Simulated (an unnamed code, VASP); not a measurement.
W3I in VASP and in the unnamed code

```
W I
1.0
     6.66912    0.00000    0.00000
    -3.33456    5.77563    0.00000
     0.00000    0.00000    4.43226
W I
6 2
Direct
  0.86756 0.73511 0.25000
  0.13244 0.86756 0.75000
  0.26489 0.13244 0.25000
  0.13244 0.26489 0.75000
  0.86756 0.13244 0.25000
  0.73511 0.86756 0.75000
  0.33333 0.66667 0.25000
  0.66667 0.33333 0.75000
```

Alike in both runs: functional PBE; k mesh 6 × 6 × 10; occupations gaussian, width 0.1 eV; no spin polarisation.

The unnamed code relaxed the structure, and its values are those at the end. VASP's run is a single point on that final structure, the one shown.

```csv
,VASP,unnamed code
version,VASP 6.6.1,unnamed code
potentials or method,"VASP PAW PBE potentials, release 64 (W_sv, I)","scalar-relativistic, plane waves, PAW"
plane-wave cutoff (eV),520,420
valence electrons in the cell,98,118
```

```tsv
	VASP	unnamed code	unnamed code less VASP
gap on the k mesh at the Fermi level (eV)	none	none	-
pressure (GPa)	0.3	0.0	-0.28
rms of the force components (eV/Å)	0.025	0.000	-0.0245
```

A gap of «none» marks a metal or a gap that the smearing closes. VASP's potentials hold 98 valence electrons a cell and the unnamed code's 118, so a difference there can come from the potentials and not from the codes.

Spin-orbit coupling is off throughout.

Cost of the runs:

- unnamed code: 153 s of wall time on 1 thread of an Intel Xeon 6975P-C (Granite Rapids), started by `dft run input.yaml --threads 1 --pin off --max-ram 2560MiB --backend cpu --events-out ev --progress --plain --runs-dir out`.

Each time is that of a single run on a host shared with other jobs, which can slow it. The unnamed code's time covers its whole relaxation, of 8 steps. The unnamed code was a development build. These times show the scale of the cost.
